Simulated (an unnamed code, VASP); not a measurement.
**One calculation of Si, two programs**

```
Si
1.0
     4.08443    0.00000    0.00000
    -2.04222    3.53722    0.00000
     0.00000    0.00000    2.61663
Si
2
Direct
  0.33333 0.66667 0.00000
  0.66667 0.33333 0.00000
```

Alike in both runs: task relaxation of cell and atoms; functional PBE; dispersion D3(BJ); k mesh 12 × 12 × 16; occupations gaussian, width 0.1 eV; no spin polarisation.

|  | VASP | unnamed code |
| --- | --- | --- |
| version | VASP 6.6.1 | unnamed code |
| potentials or method | VASP PAW PBE potentials, release 64 (Si) | scalar-relativistic, plane waves, PAW |
| plane-wave cutoff (eV) | 600 | 420 |
| valence electrons in the cell | 8 | 8 |

```tsv
	VASP	unnamed code	unnamed code less VASP
gap on the k mesh at the Fermi level, each at its own relaxed structure (eV)	none	none	-
relaxed volume (Å³/atom)	18.86	18.87	+0.014
relaxed length of the cell vector where the two differ most in proportion (Å)	4.078	4.080	+0.0013
```

A gap of «none» marks a metal or a gap that the smearing closes.

Time and hardware:

|  | VASP | unnamed code |
| --- | --- | --- |
| wall time | not given | 12 s |
| run on | 1 core | 1 thread |
| processor | Intel Xeon 8259CL | Arm Neoverse V2 |
| launch command | `mpirun -np 1 vasp_std > vasp.out` | `dft run input.yaml --threads 1 --pin off --max-ram 2560MiB --backend cpu --events-out ev --progress --plain --runs-dir out` |

Each time is that of a single run on a shared host, so it is rough. The unnamed code's time covers its whole relaxation, of 4 steps. The unnamed code was a development build.
